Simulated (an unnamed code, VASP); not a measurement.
Cs: VASP beside the unnamed code

```
Cs
1.0
     5.36664    0.00000    0.00000
    -2.68332    4.64765    0.00000
     0.00000    0.00000   18.33559
Cs
4
Direct
  0.00000 0.00000 0.00000
  0.33333 0.66667 0.25000
  0.00000 0.00000 0.50000
  0.66667 0.33333 0.75000
```

Change from the starting cell: strain along c alone, the other axes held, atoms relaxed: +4.5 %.

Alike in both runs: task single point; functional PBEsol; k mesh 12 × 12 × 4; occupations gaussian, width 0.1 eV; no spin polarisation.

|  | VASP | unnamed code |
| --- | --- | --- |
| version | VASP 6.6.1 | unnamed code |
| potentials or method | VASP PAW PBE potentials, release 64 (Cs_sv) | scalar-relativistic, plane waves, PAW |
| plane-wave cutoff (eV) | 520 | 420 |
| valence electrons in the cell | 36 | 36 |

```csv
,VASP,unnamed code,unnamed code less VASP
gap on the k mesh at the Fermi level (eV),none,none,-
pressure (GPa),-0.1,-0.1,+0.01
"traceless stress, the component that is largest in VASP (GPa)",-0.10,-0.10,0.000
```

VASP's potentials were made for PBE, not for PBEsol. A gap of «none» marks a metal or a gap that the smearing closes. The functional is the same, so the differences come from potentials, cutoffs and numerics.

Neither program's run includes spin-orbit coupling.

How long it took:

- unnamed code: 34 s of wall time on 1 thread of an Arm Neoverse V1, started by `dft run input.yaml --threads 1 --pin off --max-ram 2560MiB --backend cpu --events-out ev --progress --plain --runs-dir out`.

Each time is that of a single run on a shared host, so it is rough. A run may also have computed things that aren't shown. The unnamed code was a development build. These times show the scale of the cost.
